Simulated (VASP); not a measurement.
# KF (Fm-3m) in VASP: notebook

The runs below take KF through single point, with PBE, HSE06.

Program: VASP 6.6.1. These are calculated values, not measurements. Logs are shortened: lines on timing, memory, paths and dates and some standing lists are left out, and cuts for length are marked.

**1. The cell of the first run**

The structure is cubic, space group Fm-3m (No. 225). The conventional cell has a = 5.318 Å, b = 5.318 Å, c = 5.318 Å, α = 90.00°, β = 90.00°, γ = 90.00°. Within 3.5 Å of K (site symmetry m-3m) lie 6 F at 2.66 Å. Within 3.5 Å of F (site symmetry m-3m) lie 6 K at 2.66 Å.

**2. Single point, PBE**

File INCAR:

```
SYSTEM = KF
ALGO = Normal ; EDIFF = 1E-6
ENCUT = 600 ; GGA = PE
GGA_COMPAT = .FALSE. ; ISIF = 2
ISMEAR = 0 ; LASPH = .TRUE.
LCHARG = .FALSE. ; LREAL = .FALSE.
LWAVE = .FALSE. ; NBANDS = 15
NELM = 120 ; PREC = Accurate
SIGMA = 0.01
```

File KPOINTS:

```
k-points
0
G
  8 8 8
  0 0 0
```

File POSCAR:

```
KF
1.0
    0.0000000000      2.6589605635      2.6589605635
    2.6589605635      0.0000000000      2.6589605635
    2.6589605635      2.6589605635      0.0000000000
K F
1 1
Direct
    0.0000000000      0.0000000000      0.0000000000
    0.5000000000      0.5000000000      0.5000000000
```

Potentials or basis: VASP PAW PBE potentials, release 64 (K_sv, F).

On the command line:

```
$ cat potpaw_PBE.64/K_sv/POTCAR potpaw_PBE.64/F/POTCAR > POTCAR
$ mpirun -np 1 vasp_std > vasp.out
```

OUTCAR:

```text
SYSTEM = KF
   EDIFF = 1E-6
   ENCUT = 600
   GGA = PE
   ISIF = 2
   ISMEAR = 0
   LASPH = .TRUE.
   LREAL = .FALSE.
   NELM = 120
   PREC = Accurate

 ion  position               nearest neighbor table
   1  0.000  0.000  0.000-   2 2.66   2 2.66   2 2.66   2 2.66   2 2.66   2 2.66
   2  0.500  0.500  0.500-   1 2.66   1 2.66   1 2.66   1 2.66   1 2.66   1 2.66

  LATTYP: Found a face centered cubic cell.
 ALAT       =     5.3179211270

  Lattice vectors:

 A1 = (   0.0000000000,   2.6589605635,   2.6589605635)
 A2 = (   2.6589605635,   0.0000000000,   2.6589605635)
 A3 = (   2.6589605635,   2.6589605635,   0.0000000000)

Analysis of symmetry for initial positions (statically):
=====================================================================
 Subroutine PRICEL returns:
 Original cell was already a primitive cell.

 Routine SETGRP: Setting up the symmetry group for a
 face centered cubic supercell.

 Subroutine GETGRP returns: Found 48 space group operations
 (whereof 48 operations were pure point group operations)
 out of a pool of 48 trial point group operations.

The static configuration has the point symmetry O_h .

Analysis of symmetry for dynamics (positions and initial velocities):
=====================================================================
 Subroutine PRICEL returns:
 Original cell was already a primitive cell.

 Routine SETGRP: Setting up the symmetry group for a
 face centered cubic supercell.

 Subroutine GETGRP returns: Found 48 space group operations
 (whereof 48 operations were pure point group operations)
 out of a pool of 48 trial point group operations.

The dynamic configuration has the point symmetry O_h .

 Subroutine INISYM returns: Found 48 space group operations
 (whereof 48 operations are pure point group operations),
 and found     1 'primitive' translations

----------------------------------------------------------------------------------------

                                     Primitive cell

  volume of cell :      37.5981

  direct lattice vectors                    reciprocal lattice vectors
     0.000000000  2.658960563  2.658960563    -0.188043406  0.188043406  0.188043406
     2.658960563  0.000000000  2.658960563     0.188043406 -0.188043406  0.188043406
     2.658960563  2.658960563  0.000000000     0.188043406  0.188043406 -0.188043406

  length of vectors
     3.760338091  3.760338091  3.760338091     0.325700733  0.325700733  0.325700733

  position of ions in fractional coordinates (direct lattice)
     0.000000000  0.000000000  0.000000000
[... 90 lines left out ...]
   NUPDOWN=      -1.0000    fix difference up-down
   EMIN   =  10.00;   EMAX   =-10.00  energy-range for DOS
   EFERMI =   0.00;   METHOD = LEGACY
   ISMEAR =     0;   SIGMA  =   0.01  broadening in eV -4-tet -1-fermi 0-gaus
   EFERMI_NEDOS =   21; number of points for ismear=-14 and -15
   IALGO  =     38    algorithm
   IMIX   =      4    mixing-type and parameters
     AMIX     =   0.40;   BMIX     =  1.00
     AMIX_MAG =   1.60;   BMIX_MAG =  1.00
  volume/ion in A,a.u.               =      18.80       126.86
  Fermi-wavevector in a.u.,A,eV,Ry     =   1.231382  2.326975 20.630548  1.516303
  Thomas-Fermi vector in A             =   2.366194
   LORBIT       =      0    0 simple, 1 ext, 2 COOP (PROOUT), +10 PAW based schemes
   GGA     = PE    functional components
   LHFCALC =     F    Hartree Fock is set to
   AEXX    =    0.0000 exact exchange contribution
   IVDW    =     0    specifies the selected vdW correction
   LEPSILON=     F    determine dielectric tensor
   LRPA    =     F    only Hartree local field effects (RPA)
 non-spin polarized calculation
 Gauss-broadening in eV      SIGMA  =   0.01
  energy-cutoff  :      600.00
  volume of cell :       37.60
 maximum number of plane-waves:      1283
   NGX = 15   NGY = 15   NGZ = 15

 number of electron      16.0000001 magnetization

 Free energy of the ion-electron system (eV)
  ---------------------------------------------------
  ext. energy  EPLUGINS =         0.00000000
  ---------------------------------------------------
  free energy    TOTEN  =        -8.28540914 eV

  energy without entropy =       -8.28540914  energy(sigma->0) =       -8.28540914

 E-fermi :  -2.6299     XC(G=0):  -8.4696

 val. band max:       -2.7671779483   @ k =   0.0000   0.0000   0.0000
 cond. band min:       3.4767667395   @ k =   0.0000   0.0000   0.0000
 fundamental gap:      6.2439446879
 Fermi energy:        -2.6299022926

 k-point     1 :       0.0000    0.0000    0.0000
  band No.  band energies     occupation
      1     -28.8630      2.00000
      2     -21.4321      2.00000
      3     -12.1031      2.00000
      4     -12.1031      2.00000
      5     -12.1031      2.00000
      6      -2.7672      2.00000
      7      -2.7672      2.00000
      8      -2.7672      2.00000
      9       3.4768      0.00000
     10       7.9542      0.00000
     11       7.9542      0.00000
     12       7.9542      0.00000
     13       9.6456      0.00000
     14       9.6456      0.00000
[... 401 lines left out ...]
      2     -21.5028      2.00000
      3     -12.4356      2.00000
      4     -12.3288      2.00000
      5     -12.1779      2.00000
      6      -3.3465      2.00000
      7      -3.0524      2.00000
      8      -3.0265      2.00000
      9       6.6906      0.00000
     10       7.3976      0.00000
     11       8.9933      0.00000
     12      10.0300      0.00000
     13      11.3033      0.00000
     14      12.3769      0.00000
     15      12.6573      0.00000

 [... further k-points ...]

------------------------ aborting loop because EDIFF is reached ----------------------------------------

  FORCE on cell =-STRESS in cart. coord.  units (eV):
  Direction    XX          YY          ZZ          XY          YZ          ZX
  --------------------------------------------------------------------------------------
  -------------------------------------------------------------------------------------
  Total        0.4533250      0.4533250      0.4533250      0.0000000      0.0000000      0.0000000
  in kB       19.3176611     19.3176611     19.3176611      0.0000000      0.0000000      0.0000000
  external PRESSURE =      19.3176611 kB  Pullay stress =       0.0000000 kB

 VOLUME and BASIS-vectors are now :
 -----------------------------------------------------------------------------
  energy-cutoff  :      600.00
  volume of cell :       37.60
      direct lattice vectors                 reciprocal lattice vectors
     0.000000000  2.658960563  2.658960563    -0.188043406  0.188043406  0.188043406
     2.658960563  0.000000000  2.658960563     0.188043406 -0.188043406  0.188043406
     2.658960563  2.658960563  0.000000000     0.188043406  0.188043406 -0.188043406

 POSITION                                       TOTAL-FORCE (eV/Angst)
 -----------------------------------------------------------------------------------
      0.00000      0.00000      0.00000         0.000000     -0.000000     -0.000000
      2.65896      2.65896      2.65896        -0.000000      0.000000      0.000000
 -----------------------------------------------------------------------------------
    total drift:                                0.000000      0.000000      0.000000

  FREE ENERGIE OF THE ION-ELECTRON SYSTEM (eV)
  ---------------------------------------------------
  free  energy   TOTEN  =        -8.2854091409 eV

  energy  without entropy=       -8.2854091409  energy(sigma->0) =       -8.28540914
```

OSZICAR:

```text
N       E                     dE             d eps       ncg     rms          rms(c)
DAV:   1     0.126183122342E+03    0.12618E+03   -0.88726E+03   870   0.115E+03
DAV:   2    -0.430294098029E+01   -0.13049E+03   -0.11782E+03  1123   0.302E+02
DAV:   3    -0.939636414471E+01   -0.50934E+01   -0.50639E+01  1130   0.548E+01
DAV:   4    -0.954284604316E+01   -0.14648E+00   -0.14646E+00  1218   0.815E+00
DAV:   5    -0.954358422613E+01   -0.73818E-03   -0.73818E-03  1124   0.644E-01    0.634E+00
DAV:   6    -0.831546533188E+01    0.12281E+01   -0.34729E+00   898   0.149E+01    0.411E+00
DAV:   7    -0.828759003997E+01    0.27875E-01   -0.67892E-02  1115   0.228E+00    0.231E+00
DAV:   8    -0.828319653009E+01    0.43935E-02   -0.51234E-02   947   0.226E+00    0.197E-01
DAV:   9    -0.828472001249E+01   -0.15235E-02   -0.39366E-03  1122   0.525E-01    0.124E-01
DAV:  10    -0.828528554167E+01   -0.56553E-03   -0.47628E-04   926   0.192E-01    0.602E-02
DAV:  11    -0.828541062353E+01   -0.12508E-03   -0.12993E-04   898   0.972E-02    0.200E-02
DAV:  12    -0.828540916582E+01    0.14577E-05   -0.14086E-05  1080   0.377E-02    0.450E-03
DAV:  13    -0.828540914089E+01    0.24929E-07   -0.23095E-06   919   0.139E-02
   1 F= -.82854091E+01 E0= -.82854091E+01  d E =-.476460E-86
```

Wall time 25 s (1 thread of Intel Xeon 8481C, shared host); peak memory 0.17 GiB.

Results:

| Quantity | Value |
| --- | --- |
| Free energy | -8.2854 eV |
| Pressure | 1.9 GPa |
| Band gap on the k mesh | 6.24 eV |

Levels at points of the mesh, in eV from the valence-band top:
```
           k point  band 5  band 6  band 7  band 8  band 9  band 10  band 11  band 12
(0.00, 0.00, 0.00)   -9.34    0.00    0.00    0.00    6.24    10.72    10.72    10.72
(0.50, 0.00, 0.00)   -9.37   -0.81   -0.36   -0.36    9.13    10.72    12.14    12.14
(0.50, 0.50, 0.00)   -9.56   -0.21   -0.05   -0.05    8.21    10.39    11.93    13.69
```

A k mesh can miss the band edges.

**3. Single point, PBE**

File INCAR:

```
PREC = Accurate ; ENCUT = 600
EDIFF = 1E-6 ; ISMEAR = 0
SIGMA = 0.01 ; LREAL = F
LASPH = T ; NELM = 120
ALGO = Normal ; ISIF = 2
LWAVE = F ; LCHARG = T
GGA = PE ; LELF = T
LVHAR = T ; NBANDS = 15
GGA_COMPAT = F
```

File KPOINTS:

```
Automatic mesh
0
Gamma
  6 6 6
```

POSCAR is that of step 2.

Potentials or basis: VASP PAW PBE potentials, release 64 (K_sv, F).

On the command line:

```
$ cat potpaw_PBE.64/K_sv/POTCAR potpaw_PBE.64/F/POTCAR > POTCAR
$ mpirun -np 1 vasp_std > vasp.out
```

Run time: 19 s. Hardware: 1 thread of Intel Xeon (Emerald Rapids), shared host; peak memory 0.17 GiB.

It converged, with:

```yaml
Free_energy: -8.2855 eV
Pressure: 1.9 GPa
Band_gap_on_the_k_mesh: 6.24 eV
```

Levels at points of the mesh, in eV from the valence-band top:
| k point | band 4 | band 5 | band 6 | band 7 | band 8 | band 9 | band 10 | band 11 | band 12 | band 13 |
| --- | --- | --- | --- | --- | --- | --- | --- | --- | --- | --- |
| (0.00, 0.00, 0.00) | -9.34 | -9.34 | 0.00 | 0.00 | 0.00 | 6.24 | 10.72 | 10.72 | 10.72 | 12.41 |
| (0.50, 0.00, 0.00) | -9.37 | -9.37 | -0.81 | -0.36 | -0.36 | 9.13 | 10.72 | 12.14 | 12.14 | 14.40 |
| (0.50, 0.50, 0.00) | -9.56 | -9.56 | -0.21 | -0.05 | -0.05 | 8.21 | 10.39 | 11.93 | 13.69 | 14.32 |

**4. Single point, HSE06**

POSCAR is that of step 3.

File INCAR.step1:

```
ALGO = Normal
EDIFF = 1E-5
ENCUT = 520
GGA = PE
GGA_COMPAT = False
ISIF = 2
ISMEAR = 0
LASPH = True
LCHARG = False
LREAL = False
LWAVE = True
NBANDS = 15
NELM = 120
PREC = Accurate
SIGMA = 0.01
```

File INCAR.step2:

```
ALGO = Normal
EDIFF = 1E-6
ENCUT = 520
GGA = PE
GGA_COMPAT = False
HFSCREEN = 0.2079
ISIF = 2
ISMEAR = 0
ISTART = 1
LASPH = True
LCHARG = False
LHFCALC = True
LREAL = False
LWAVE = False
NBANDS = 15
NELM = 120
PREC = Accurate
PRECFOCK = Normal
SIGMA = 0.01
```

File KPOINTS:

```
k-points
0
Gamma
  4 4 4
```

On the command line:

```
$ cat potpaw_PBE.64/K_sv/POTCAR potpaw_PBE.64/F/POTCAR > POTCAR
$ cp INCAR.step1 INCAR
$ mpirun -np 1 vasp_std > vasp.out
$ cp INCAR.step2 INCAR
$ mpirun -np 1 vasp_std > vasp.out
```

It took 5.1 min on 1 thread of Intel Xeon 8481C, shared host; peak memory 0.27 GiB.

Results (log left out):

```yaml
Free_energy: -9.9619 eV
Pressure: 1.1 GPa
Band_gap_on_the_k_mesh: 8.24 eV
```

Levels at points of the mesh, in eV from the valence-band top:
```csv
k point,band 5,band 6,band 7,band 8,band 9,band 10,band 11,band 12
"(0.00, 0.00, 0.00)",-9.48,0.00,0.00,0.00,8.24,13.06,13.06,13.06
"(0.50, 0.00, 0.00)",-9.51,-0.80,-0.36,-0.36,11.27,12.78,14.62,14.62
"(0.50, 0.50, 0.00)",-9.71,-0.19,-0.05,-0.05,10.33,12.71,14.05,16.33
```

Caveat: the k points lie up to 0.51 Å⁻¹ apart; the PAW data sets were made with another functional, which shifts forces and pressure a little.

**5. Summary**

| level | k mesh | cutoff (eV) | grid for exact exchange (PRECFOCK) | share of exact exchange | screening parameter | gap on the mesh (eV) | pressure (GPa) |
| --- | --- | --- | --- | --- | --- | --- | --- |
| PBE | 8 × 8 × 8 | 600 | - | - | - | 6.24 | 1.9 |
| PBE | 6 × 6 × 6 | 600 | - | - | - | 6.24 | 1.9 |
| HSE06 | 4 × 4 × 4 | 520 | Normal | 0.25 | 0.2079 1/Å | 8.24 | 1.1 |

Alike in all rows: task single point; potentials or basis VASP PAW PBE potentials, release 64 (K_sv, F); no spin polarisation; cell as given; smearing gaussian 0.01 eV.

Caveats: some runs use coarse meshes; the PAW data sets were made with another functional, which shifts forces and pressure a little (at least some runs).

Total energies depend on the potentials used, so only differences within one code and one set of settings carry meaning.
